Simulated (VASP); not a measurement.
**H12SO8: single point with PBEsol**

System: H12SO8.

```
CELL_PARAMETERS angstrom
6.33303 0.00000 0.00000
0.00000 6.33303 0.00000
0.00000 0.00000 6.33303
ATOMIC_POSITIONS crystal
O 0.43699 0.16744 0.89355
O 0.12245 0.05040 0.67015
O 0.85225 0.42998 0.82370
O 0.59362 0.67034 0.48058
O 0.94296 0.83789 0.93660
O 0.58084 0.93546 0.17396
O 0.87874 0.45454 0.20714
O 0.65271 0.25040 0.44150
H 0.56407 0.22297 0.82589
H 0.34465 0.11356 0.78155
H 0.08580 0.97458 0.53499
H 0.04300 0.96123 0.78637
H 0.97478 0.33741 0.78976
H 0.84026 0.41723 0.98217
H 0.57870 0.75722 0.34101
H 0.46919 0.59494 0.46496
H 0.83128 0.88217 0.03270
H 0.92363 0.68460 0.90579
H 0.49054 0.01196 0.06663
H 0.60079 0.04407 0.27773
S 0.81729 0.41113 0.43104
```

```
Program             : VASP 6.6.1
Task                : single point
Functional          : PBEsol
Potentials or basis : VASP PAW PBE potentials, release 64 (O, H, S)
Cutoff              : 520 eV
k mesh              : 1 × 1 × 1
Occupations         : fermi-dirac, width 0.05 eV
Spin                : no spin polarisation
```

* Pressure: 1.8 GPa
* Largest force: 3.359 eV/Å

Forces on the atoms (eV/Å):
```
O    0.474  0.462  0.561
O   -0.549 -0.516 -1.523
O    0.411 -0.402 -0.636
O    2.080  1.615 -0.633
O    0.512 -0.615  0.121
O    0.305 -1.644 -0.023
O    0.090 -0.123  1.347
O    0.036 -0.133  0.432
H    0.137  0.088 -0.036
H   -0.711 -0.291 -0.674
H    0.486  0.852  1.223
H    0.014  0.112 -0.174
H   -0.346  0.128 -0.019
H   -0.162 -0.098  0.469
H    0.549  0.423  0.121
H   -2.640 -2.046  0.359
H   -0.794  0.163  0.312
H   -0.067  0.289 -0.216
H   -0.075  0.153 -0.842
H    0.372  1.181  1.039
S   -0.122  0.401 -1.207
```

Stress tensor (GPa, compression positive):
```
 1.53  1.67  0.30
 1.67  1.82 -0.40
 0.30 -0.40  1.97
```

Levels at points of the mesh, in eV from the Fermi level:
```tsv
k point	band 31	band 32	band 33	band 34	band 35	band 36
(0.00, 0.00, 0.00)	-1.63	-1.33	-1.25	2.20	4.03	5.88
```

Wall time 61 s on 1 thread of Intel Xeon 8481C, on a shared host, peak memory 0.3 GiB.

Caveat: the k points lie up to 0.99 Å⁻¹ apart, too coarse for converged energies, forces and pressures; the PAW data sets were made with another functional, which shifts forces and pressure a little.
